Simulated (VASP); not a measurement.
# TiC (I4mm) in VASP: a series of runs, part 2 of 2

VASP 6.6.1. Earlier steps stand in the parts before.

## Step 4: Single point, r2SCAN

POSCAR

```
TiC
1.0
    0.0000000000      2.1640000000      2.1640000000
    2.1640000000      0.0000000000      2.1640000000
    2.1640000000      2.1640000000      0.0000000000
Ti C
1 1
Direct
    0.0346580407      0.0346580407     -0.0346580407
    0.5000000000      0.5000000000      0.5000000000
```

INCAR.step1

```
PREC = Accurate ; ENCUT = 520
ISMEAR = 0 ; SIGMA = 0.15
LREAL = F ; LASPH = T
NELM = 100 ; NBANDS = 15
GGA = PE ; ALGO = Normal
EDIFF = 1E-4 ; LWAVE = T
LCHARG = F
```

INCAR.step2

```
PREC = Accurate ; ENCUT = 520
EDIFF = 1E-6 ; ISMEAR = 0
SIGMA = 0.15 ; LREAL = F
LASPH = T ; NELM = 100
ALGO = Normal ; ISIF = 2
LWAVE = F ; LCHARG = F
METAGGA = R2SCAN ; LMIXTAU = T
NBANDS = 15 ; ISTART = 1
```

KPOINTS

```
regular mesh
0
Gamma
  18 18 18
```

Potentials or basis: VASP PAW PBE potentials, release 64 (Ti_sv, C).

On the command line:

```sh
cat potpaw_PBE.64/Ti_sv/POTCAR potpaw_PBE.64/C/POTCAR > POTCAR
cp INCAR.step1 INCAR
mpirun -np 1 vasp_std > vasp.out
cp INCAR.step2 INCAR
mpirun -np 1 vasp_std > vasp.out
```

OUTCAR:

```text
PREC = Accurate
   ENCUT = 520
   EDIFF = 1E-6
   ISMEAR = 0
   LREAL = F
   LASPH = T
   NELM = 100
   ISIF = 2
   METAGGA = R2SCAN
   ISTART = 1

 ion  position               nearest neighbor table
   1  0.035  0.035  0.965-   2 2.01   2 2.17   2 2.17   2 2.17   2 2.17   2 2.31
   2  0.500  0.500  0.500-   1 2.01   1 2.17   1 2.17   1 2.17   1 2.17   1 2.31

  LATTYP: Found a face centered cubic cell.
 ALAT       =     4.3280000000

  Lattice vectors:

 A1 = (   0.0000000000,   2.1640000000,   2.1640000000)
 A2 = (   2.1640000000,   0.0000000000,   2.1640000000)
 A3 = (   2.1640000000,   2.1640000000,   0.0000000000)

Analysis of symmetry for initial positions (statically):
=====================================================================
 Subroutine PRICEL returns:
 Original cell was already a primitive cell.

 Routine SETGRP: Setting up the symmetry group for a
 face centered cubic supercell.

 Subroutine GETGRP returns: Found  8 space group operations
 (whereof  8 operations were pure point group operations)
 out of a pool of 48 trial point group operations.
[... 167 lines left out ...]
 fundamental gap:      0.0251621523
 Fermi energy:         9.6016131206

 k-point     1 :       0.0000    0.0000    0.0000
  band No.  band energies     occupation
      1     -49.4456      2.00000
      2     -24.4276      2.00000
      3     -24.4276      2.00000
      4     -24.4250      2.00000
      5      -3.6758      2.00000
      6       9.7358      0.20566
      7       9.7359      0.20563
      8       9.9186      0.00280
      9      10.3909      0.00000
     10      11.2478      0.00000
     11      11.8999      0.00000
     12      11.8999      0.00000
     13      12.6978      0.00000
     14      20.6451      0.00000
[... 401 lines left out ...]
      2     -24.8654      2.00000
      3     -24.4772      2.00000
      4     -24.4716      2.00000
      5      -1.0613      2.00000
      6       4.5645      2.00000
      7       6.6423      2.00000
      8       6.9282      2.00000
      9      11.9859      0.00000
     10      12.3788      0.00000
     11      13.3391      0.00000
     12      16.8766      0.00000
     13      17.3835      0.00000
     14      19.9041      0.00000
     15      25.8210      0.00000

 [... further k-points ...]
[... 5 lines left out ...]
  --------------------------------------------------------------------------------------
  -------------------------------------------------------------------------------------
  Total        0.1700807      0.1700807      1.0420463      0.0000000      0.0000000      0.0000000
  in kB       13.4450907     13.4450907     82.3750787      0.0000000      0.0000000      0.0000000
  external PRESSURE =      36.4217533 kB  Pullay stress =       0.0000000 kB

 VOLUME and BASIS-vectors are now :
 -----------------------------------------------------------------------------
  energy-cutoff  :      520.00
  volume of cell :       20.27
      direct lattice vectors                 reciprocal lattice vectors
     0.000000000  2.164000000  2.164000000    -0.231053604  0.231053604  0.231053604
     2.164000000  0.000000000  2.164000000     0.231053604 -0.231053604  0.231053604
     2.164000000  2.164000000  0.000000000     0.231053604  0.231053604 -0.231053604

 POSITION                                       TOTAL-FORCE (eV/Angst)
 -----------------------------------------------------------------------------------
      2.16400      2.16400      0.15000         0.000000      0.000000     -1.374283
      2.16400      2.16400      2.16400         0.000000      0.000000      1.374283
 -----------------------------------------------------------------------------------
    total drift:                                0.000000      0.000000     -0.000886

  FREE ENERGIE OF THE ION-ELECTRON SYSTEM (eV)
  ---------------------------------------------------
  free  energy   TOTEN  =       -24.7682231496 eV

  energy  without entropy=      -24.7664619971  energy(sigma->0) =      -24.76734257
```

OUTCAR.step1:

```text
PREC = Accurate
   ENCUT = 520
   ISMEAR = 0
   LREAL = F
   LASPH = T
[... 652 lines left out ...]
 -----------------------------------------------------------------------------------
      2.16400      2.16400      0.15000         0.000000      0.000000     -1.394213
      2.16400      2.16400      2.16400         0.000000      0.000000      1.394213
 -----------------------------------------------------------------------------------
    total drift:                               -0.000001     -0.000001      0.002204

  FREE ENERGIE OF THE ION-ELECTRON SYSTEM (eV)
  ---------------------------------------------------
  free  energy   TOTEN  =       -18.6068542310 eV

  energy  without entropy=      -18.6047359493  energy(sigma->0) =      -18.60579509
```

It took 16 min on 1 thread of Oxide Virtual Turin-like, shared host; peak memory 0.23 GiB.

What came out:

| Item | Value |
| --- | --- |
| Free energy | -24.7682 eV |
| Pressure | 3.6 GPa |
| Largest force | 1.374 eV/Å |
| Band gap on the k mesh | zero (bands 8 and 9 overlap by 1.27 eV) |

Forces on the atoms (eV/Å):
```
Ti   0.000  0.000 -1.374
C    0.000  0.000  1.374
```

Levels at points of the mesh, in eV from the Fermi level:
```csv
k point,band 4,band 5,band 6,band 7,band 8,band 9,band 10,band 11,band 12,band 13
"(0.00, 0.00, 0.00)",-34.03,-13.28,0.13,0.13,0.32,0.79,1.65,2.30,2.30,3.10
"(0.50, 0.00, 0.00)",-34.08,-9.80,-6.16,-3.20,-3.17,3.03,3.07,4.31,7.57,8.30
"(0.50, 0.50, 0.00)",-34.20,-11.00,-3.68,-1.61,-0.23,-0.23,2.67,3.69,3.69,5.69
"(0.00, 0.50, 0.50)",-34.20,-11.00,-3.78,-2.19,-0.39,0.45,2.93,3.69,3.70,5.89
```

Caveat: the cell differs from its parent crystal (all Ti atoms moved -0.150 Å, as atom 1 towards its neighbour atom 2 (C) at 2.164 Å); the stress differs along the axes, from 1 to 8 GPa; the PAW data sets were made with another functional, which shifts forces and pressure a little.

## Step 5: Single point, r2SCAN

POSCAR: that of step 4 with these lines changed.

```diff
@@ -8,3 +8,3 @@
 Direct
-    0.0346580407      0.0346580407     -0.0346580407
+   -0.0606515712     -0.0606515712      0.0606515712
     0.5000000000      0.5000000000      0.5000000000
```

INCAR.step1

```
SYSTEM = TiC
PREC     = Accurate       ! precision mode
ENCUT    = 520            ! plane-wave cutoff, eV
ISMEAR   = 0              ! smearing method
SIGMA    = 0.15           ! smearing width, eV
LREAL    = .False.        ! projectors in reciprocal space
LASPH    = .True.         ! aspherical terms in the spheres
NELM     = 60             ! most SCF steps
NBANDS   = 15             ! bands
GGA      = PE             ! functional
ALGO     = Normal         ! electronic algorithm
EDIFF    = 1E-4           ! SCF threshold, eV
LWAVE    = .True.         ! write WAVECAR
LCHARG   = .False.        ! write CHGCAR
```

INCAR.step2

```
SYSTEM = TiC
PREC     = Accurate       ! precision mode
ENCUT    = 520            ! plane-wave cutoff, eV
EDIFF    = 1E-7           ! SCF threshold, eV
ISMEAR   = 0              ! smearing method
SIGMA    = 0.15           ! smearing width, eV
LREAL    = .False.        ! projectors in reciprocal space
LASPH    = .True.         ! aspherical terms in the spheres
NELM     = 60             ! most SCF steps
ALGO     = Normal         ! electronic algorithm
ISIF     = 2              ! what is computed and relaxed
LWAVE    = .False.        ! write WAVECAR
LCHARG   = .True.         ! write CHGCAR
METAGGA  = R2SCAN         ! meta-GGA
LMIXTAU  = .True.       
LELF     = .True.         ! ELF
LVHAR    = .True.       
NBANDS   = 15             ! bands
ISTART   = 1
```

KPOINTS

```
Automatic mesh
0
Gamma
  18 18 18
  0 0 0
```

On the command line:

```sh
cat potpaw_PBE.64/Ti_sv/POTCAR potpaw_PBE.64/C/POTCAR > POTCAR
cp INCAR.step1 INCAR
mpirun -np 1 vasp_std > vasp.out
cp INCAR.step2 INCAR
mpirun -np 1 vasp_std > vasp.out
```

Run time: 17 min. Hardware: 1 thread of Oxide Virtual Turin-like, shared host; peak memory 0.24 GiB.

The run converged. Its results:

```
Free energy            : -24.5342 eV
Pressure               : 9.7 GPa
Largest force          : 2.882 eV/Å
Band gap on the k mesh : zero (bands 8 and 9 overlap by 0.84 eV)
```

Forces in eV/Å, atoms in the order of the input:
```
Ti   0.000  0.000  2.882
C    0.000  0.000 -2.882
```

Stress tensor (GPa, compression positive):
```
 1.65  0.00  0.00
 0.00  1.65  0.00
 0.00  0.00 25.72
```

Levels at points of the mesh, in eV from the Fermi level:
| k point | band 5 | band 6 | band 7 | band 8 | band 9 | band 10 | band 11 | band 12 |
| --- | --- | --- | --- | --- | --- | --- | --- | --- |
| (0.00, 0.00, 0.00) | -13.11 | -0.40 | -0.40 | -0.40 | 0.94 | 1.80 | 3.22 | 3.22 |
| (0.50, 0.00, 0.00) | -9.70 | -6.01 | -3.04 | -2.96 | 3.07 | 3.22 | 4.46 | 7.10 |
| (0.50, 0.50, 0.00) | -10.82 | -3.37 | -1.49 | -0.11 | -0.11 | 2.84 | 3.81 | 3.81 |
| (0.00, 0.50, 0.50) | -10.80 | -3.67 | -2.75 | -0.52 | 1.42 | 3.53 | 3.81 | 3.82 |

Caveat: the cell differs from its parent crystal (all Ti atoms moved +0.263 Å, as atom 1 towards its neighbour atom 2 (C) at 2.164 Å); the stress differs along the axes, from 2 to 26 GPa; the PAW data sets were made with another functional, which shifts forces and pressure a little.

## Step 6: Overview

```csv
cell,gap on the mesh (eV),pressure (GPa),largest force (eV/Å)
"as given, atomic positions A",none,12.6,3.52
"as given, atomic positions B",none,7.2,2.32
"as given, atomic positions C",none,3.6,1.37
"as given, atomic positions D",none,9.7,2.88
```

Alike in all rows: task single point; level r2SCAN; potentials or basis VASP PAW PBE potentials, release 64 (Ti_sv, C); no spin polarisation; k mesh 18 × 18 × 18; cutoff (eV) 520; smearing gaussian 0.15 eV.

Caveats: the PAW data sets were made with another functional, which shifts forces and pressure a little; the stress differs along the axes, from 2 to 34 GPa (at least some runs); the stress differs along the axes, from 2 to 19 GPa (at least some runs); the stress differs along the axes, from 1 to 8 GPa (at least some runs); the stress differs along the axes, from 2 to 26 GPa (at least some runs).

Absolute energies hang on the potentials; compare differences alone.

The gap in the log of VASP goes by the Fermi energy; the results here count the filled bands.